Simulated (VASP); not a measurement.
The system is Ge.

```xyz
2
Lattice="0.0000 2.8287 2.8287 2.8287 0.0000 2.8287 2.8287 2.8287 0.0000" Properties=species:S:1:pos:R:3 pbc="T T T"
Ge    0.0000    0.0000    0.0000
Ge    1.4143    1.4143    1.4143
```

Base run:

* Program: VASP 6.6.1
* Functional: PBEsol
* Potentials or basis: VASP PAW PBE potentials, release 64 (Ge_d)
* Cutoff: 410 eV
* k mesh: 14 × 14 × 14
* Occupations: fermi-dirac, width 0.05 eV
* Spin: no spin polarisation

Its results: band gap on the k mesh zero (filled and empty bands touch); pressure 0.2 GPa.

The run is repeated on the same cell with these changes: functional from PBEsol to LDA; potentials or basis from VASP PAW PBE potentials, release 64 (Ge_d) to VASP PAW LDA potentials, release 64 (Ge_d). What comes out?

Band gap on the k mesh zero (filled and empty bands touch); pressure -1.5 GPa.

Caveats: semilocal functionals underestimate gaps, and a narrow one can read as zero; the PAW data sets were made with another functional, which shifts forces and pressure a little (at least some runs).

Of two timed runs behind this (inputs of 2 atoms), the shorter took 88 s of wall time and the longer 1.9 min, on one MPI rank of Intel Xeon 8481C. Launch command: `mpirun -np 1 vasp_std > vasp.out`. The hosts were shared with other jobs, which can slow a run.
